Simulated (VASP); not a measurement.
# Ti2Tl (Fm-3m) in VASP: a series of runs, part 2 of 2

VASP 6.6.1. The steps go on from the part before.

## Step 3: Single point, PBE

This run uses another cell than the first one, of 17.06 Å³/atom.

INCAR

```
SYSTEM = Ti2Tl
PREC = Accurate
ENCUT = 500
EDIFF = 1E-6
ISMEAR = 0
SIGMA = 0.1
LREAL = .False.
LASPH = .True.
NELM = 120
ALGO = Normal
ISIF = 2
LWAVE = .False.
LCHARG = .False.
GGA = PE
NBANDS = 26
GGA_COMPAT = .False.
```

KPOINTS

```
regular mesh
0
Gamma
  6 6 6
  0 0 0
```

POSCAR

```
Ti2Tl
1.0
    0.0000000000      2.9471176900      2.9471176900
    2.9471176900      0.0000000000      2.9471176900
    2.9471176900      2.9471176900      0.0000000000
Ti Tl
2 1
Direct
    0.2500000000      0.2500000000      0.2500000000
    0.7500000000      0.7500000000      0.7500000000
    0.0000000000      0.0000000000      0.0000000000
```

Potentials or basis: VASP PAW PBE potentials, release 64 (Ti_sv, Tl_d).

Command:

```
$ cat potpaw_PBE.64/Ti_sv/POTCAR potpaw_PBE.64/Tl_d/POTCAR > POTCAR
$ mpirun -np 1 vasp_std > vasp.out
```

OUTCAR:

```text
SYSTEM = Ti2Tl
   PREC = Accurate
   ENCUT = 500
   EDIFF = 1E-6
   ISMEAR = 0
   LREAL = .False.
   LASPH = .True.
   NELM = 120
   ISIF = 2
   GGA = PE

 ion  position               nearest neighbor table
   1  0.250  0.250  0.250-   3 2.55   3 2.55   3 2.55   3 2.55
   2  0.750  0.750  0.750-   3 2.55   3 2.55   3 2.55   3 2.55
   3  0.000  0.000  0.000-   1 2.55   2 2.55   2 2.55   2 2.55   2 2.55   1 2.55   1 2.55   1 2.55

  LATTYP: Found a face centered cubic cell.
 ALAT       =     5.8942353800

  Lattice vectors:

 A1 = (   0.0000000000,   2.9471176900,   2.9471176900)
 A2 = (   2.9471176900,   0.0000000000,   2.9471176900)
 A3 = (   2.9471176900,   2.9471176900,   0.0000000000)

Analysis of symmetry for initial positions (statically):
=====================================================================
 Subroutine PRICEL returns:
 Original cell was already a primitive cell.

 Routine SETGRP: Setting up the symmetry group for a
 face centered cubic supercell.

 Subroutine GETGRP returns: Found 48 space group operations
 (whereof 48 operations were pure point group operations)
 out of a pool of 48 trial point group operations.

The static configuration has the point symmetry O_h .

Analysis of symmetry for dynamics (positions and initial velocities):
=====================================================================
 Subroutine PRICEL returns:
 Original cell was already a primitive cell.

 Routine SETGRP: Setting up the symmetry group for a
 face centered cubic supercell.

 Subroutine GETGRP returns: Found 48 space group operations
 (whereof 48 operations were pure point group operations)
 out of a pool of 48 trial point group operations.

The dynamic configuration has the point symmetry O_h .

 Subroutine INISYM returns: Found 48 space group operations
 (whereof 48 operations are pure point group operations),
 and found     1 'primitive' translations

[... 105 lines left out ...]
   IMIX   =      4    mixing-type and parameters
     AMIX     =   0.40;   BMIX     =  1.00
     AMIX_MAG =   1.60;   BMIX_MAG =  1.00
  volume/ion in A,a.u.               =      17.06       115.16
  Fermi-wavevector in a.u.,A,eV,Ry     =   1.469156  2.776302 29.367080  2.158419
  Thomas-Fermi vector in A             =   2.584567
   LORBIT       =      0    0 simple, 1 ext, 2 COOP (PROOUT), +10 PAW based schemes
   GGA     = PE    functional components
   LHFCALC =     F    Hartree Fock is set to
   AEXX    =    0.0000 exact exchange contribution
   IVDW    =     0    specifies the selected vdW correction
   LEPSILON=     F    determine dielectric tensor
   LRPA    =     F    only Hartree local field effects (RPA)
 non-spin polarized calculation
 Gauss-broadening in eV      SIGMA  =   0.10
  energy-cutoff  :      500.00
  volume of cell :       51.19
 maximum number of plane-waves:      1315
   NGX = 15   NGY = 15   NGZ = 15

 number of electron      37.0000020 magnetization

 Free energy of the ion-electron system (eV)
  ---------------------------------------------------
  ext. energy  EPLUGINS =         0.00000000
  ---------------------------------------------------
  free energy    TOTEN  =       -14.39598049 eV

  energy without entropy =      -14.36687112  energy(sigma->0) =      -14.38142581

 E-fermi :   9.7881     XC(G=0): -11.9105

 val. band max:        9.7873438882   @ k =   0.3333   0.0000   0.0000
 cond. band min:       9.8536129803   @ k =   0.5000   0.5000   0.0000
 fundamental gap:      0.0662690920
 Fermi energy:         9.7881417684

 k-point     1 :       0.0000    0.0000    0.0000
  band No.  band energies     occupation
      1     -46.8405      2.00000
      2     -46.7287      2.00000
      3     -23.2570      2.00000
      4     -23.2570      2.00000
      5     -23.2570      2.00000
      6     -22.9759      2.00000
[... 453 lines left out ...]
     25      12.4047      0.00000
     26      13.8064      0.00000

------------------------ aborting loop because EDIFF is reached ----------------------------------------

  FORCE on cell =-STRESS in cart. coord.  units (eV):
  Direction    XX          YY          ZZ          XY          YZ          ZX
  --------------------------------------------------------------------------------------
  -------------------------------------------------------------------------------------
  Total       14.2786935     14.2786935     14.2786935      0.0000000      0.0000000      0.0000000
  in kB      446.8652884    446.8652884    446.8652884      0.0000000      0.0000000      0.0000000
  external PRESSURE =     446.8652884 kB  Pullay stress =       0.0000000 kB

 VOLUME and BASIS-vectors are now :
 -----------------------------------------------------------------------------
  energy-cutoff  :      500.00
  volume of cell :       51.19
      direct lattice vectors                 reciprocal lattice vectors
     0.000000000  2.947117690  2.947117690    -0.169657290  0.169657290  0.169657290
     2.947117690  0.000000000  2.947117690     0.169657290 -0.169657290  0.169657290
     2.947117690  2.947117690  0.000000000     0.169657290  0.169657290 -0.169657290

 POSITION                                       TOTAL-FORCE (eV/Angst)
 -----------------------------------------------------------------------------------
      1.47356      1.47356      1.47356        -0.000000     -0.000000     -0.000000
      4.42068      4.42068      4.42068         0.000000      0.000000      0.000000
      0.00000      0.00000      0.00000        -0.000000     -0.000000     -0.000000
 -----------------------------------------------------------------------------------
    total drift:                                0.000000     -0.000000      0.000000

  FREE ENERGIE OF THE ION-ELECTRON SYSTEM (eV)
  ---------------------------------------------------
  free  energy   TOTEN  =       -14.3959804900 eV

  energy  without entropy=      -14.3668711232  energy(sigma->0) =      -14.38142581
```

OSZICAR:

```text
N       E                     dE             d eps       ncg     rms          rms(c)
DAV:   1     0.412907608555E+03    0.41291E+03   -0.18434E+04   840   0.163E+03
DAV:   2     0.241043620597E+02   -0.38880E+03   -0.38144E+03   844   0.488E+02
DAV:   3    -0.139017922485E+02   -0.38006E+02   -0.37447E+02  1540   0.129E+02
DAV:   4    -0.162174639302E+02   -0.23157E+01   -0.23019E+01   988   0.287E+01
DAV:   5    -0.163613649864E+02   -0.14390E+00   -0.14386E+00  1262   0.514E+00    0.170E+01
DAV:   6    -0.144253232456E+02    0.19360E+01   -0.86872E+00  1056   0.253E+01    0.547E+00
DAV:   7    -0.143878745201E+02    0.37449E-01   -0.58717E-01  1052   0.552E+00    0.364E+00
DAV:   8    -0.143921843652E+02   -0.43098E-02   -0.78716E-02  1048   0.207E+00    0.113E+00
DAV:   9    -0.143956438767E+02   -0.34595E-02   -0.16003E-02  1106   0.778E-01    0.227E-01
DAV:  10    -0.143959993970E+02   -0.35552E-03   -0.79782E-04  1066   0.210E-01    0.858E-02
DAV:  11    -0.143959841794E+02    0.15218E-04   -0.14469E-04   968   0.109E-01    0.333E-02
DAV:  12    -0.143959789130E+02    0.52664E-05   -0.34690E-05  1024   0.416E-02    0.619E-03
DAV:  13    -0.143959803408E+02   -0.14278E-05   -0.40457E-06   844   0.168E-02    0.135E-03
DAV:  14    -0.143959804900E+02   -0.14922E-06   -0.36122E-07   468   0.655E-03
   1 F= -.14395980E+02 E0= -.14381426E+02  d E =-.291094E-01
```

It took 46 s on 1 thread of Intel Xeon 8481C, shared host; peak memory 0.17 GiB.

What came out:

| Property | Result |
| --- | --- |
| Free energy | -14.3960 eV |
| Pressure | 44.7 GPa |
| Band gap on the k mesh | zero (an odd number of electrons rules out a gap without spin polarisation) |

Caveat: the cell stands under pressure; spin-orbit coupling is left out, which moves the levels of the heavy elements.

## Step 4: Single point, PBE, collinear spin

INCAR

```
SYSTEM = Ti2Tl
PREC     = Accurate       ! precision mode
ENCUT    = 500            ! plane-wave cutoff, eV
EDIFF    = 1E-6           ! SCF threshold, eV
ISMEAR   = 0              ! smearing method
SIGMA    = 0.1            ! smearing width, eV
LREAL    = .False.        ! projectors in reciprocal space
LASPH    = .True.         ! aspherical terms in the spheres
NELM     = 200            ! most SCF steps
ALGO     = Normal         ! electronic algorithm
ISIF     = 2              ! what is computed and relaxed
LWAVE    = .False.        ! write WAVECAR
LCHARG   = .False.        ! write CHGCAR
ISPIN    = 2              ! spin polarisation
MAGMOM   = 1 1 0          ! initial moments
LORBIT   = 11             ! projections on sites
LMAXMIX  = 4              ! l up to which the mixer works
GGA      = PE             ! functional
NBANDS   = 30             ! bands
GGA_COMPAT= .False.
```

KPOINTS is that of step 3.

POSCAR

```
Ti2Tl
1.0
    0.0000000000      3.2365167036      3.2365167036
    3.2365167036      0.0000000000      3.2365167036
    3.2365167036      3.2365167036      0.0000000000
Ti Tl
2 1
Direct
    0.2500000000      0.2500000000      0.2500000000
    0.7500000000      0.7500000000      0.7500000000
    0.0000000000      0.0000000000      0.0000000000
```

Command:

```
$ cat potpaw_PBE.64/Ti_sv/POTCAR potpaw_PBE.64/Tl_d/POTCAR > POTCAR
$ mpirun -np 1 vasp_std > vasp.out
```

Wall time 2 min (1 thread of Intel Xeon 8481C, shared host); peak memory 0.26 GiB.

It converged, with:

| Property | Result |
| --- | --- |
| Free energy | -16.2437 eV |
| Pressure | 1.7 GPa |
| Net moment | 2.05 μB per cell |
| Site moments | Ti +0.79; Tl -0.03 μB |
| Valence electrons inside the program's atomic spheres | Ti 10.11; Tl 11.64 |

Levels at points of the mesh, in eV from the Fermi level:
Spin up:
```tsv
k point	band 15	band 16	band 17	band 18	band 19	band 20	band 21	band 22	band 23	band 24
(0.00, 0.00, 0.00)	-1.81	-1.81	-1.81	-1.07	-1.07	1.61	1.61	1.61	1.80	1.81
(0.50, 0.00, 0.00)	-3.57	-1.34	-1.34	-0.19	-0.19	0.27	0.27	0.41	0.78	0.78
(0.50, 0.50, 0.00)	-3.77	-1.08	-0.94	-0.76	-0.57	-0.57	0.92	0.92	1.07	1.07
```
Spin down:
```
           k point  band 13  band 14  band 15  band 16  band 17  band 18  band 19  band 20  band 21  band 22
(0.00, 0.00, 0.00)   -11.31    -8.46    -1.55    -1.55    -1.55     0.09     0.09     2.04     2.04     2.04
(0.50, 0.00, 0.00)   -11.29    -7.17    -3.22    -0.88    -0.88     0.73     0.73     0.81     1.15     1.15
(0.50, 0.50, 0.00)   -11.25    -6.74    -3.25    -0.60    -0.32    -0.32     0.12     0.34     1.37     1.37
```

Caveat: spin-orbit coupling is left out, which moves the levels of the heavy elements.

## Step 5: Summary

```csv
spin,cell,gap on the mesh (eV),pressure (GPa)
off,"a = 4.577 Å, angles 60.0°, 3 atoms",none,0.0
off,"a = 4.168 Å, angles 60.0°, 3 atoms",none,44.7
collinear,"a = 4.577 Å, angles 60.0°, 3 atoms",none,1.7
```

Alike in all rows: task single point; level PBE; potentials or basis VASP PAW PBE potentials, release 64 (Ti_sv, Tl_d); k mesh 6 × 6 × 6; cutoff (eV) 500; smearing gaussian 0.1 eV.

Caveats: spin-orbit coupling is left out, which moves the levels of the heavy elements; the cell stands under pressure (at least some runs).

Absolute energies hang on the potentials; compare differences alone.

The gap in the log of VASP goes by the Fermi energy; the results here count the filled bands.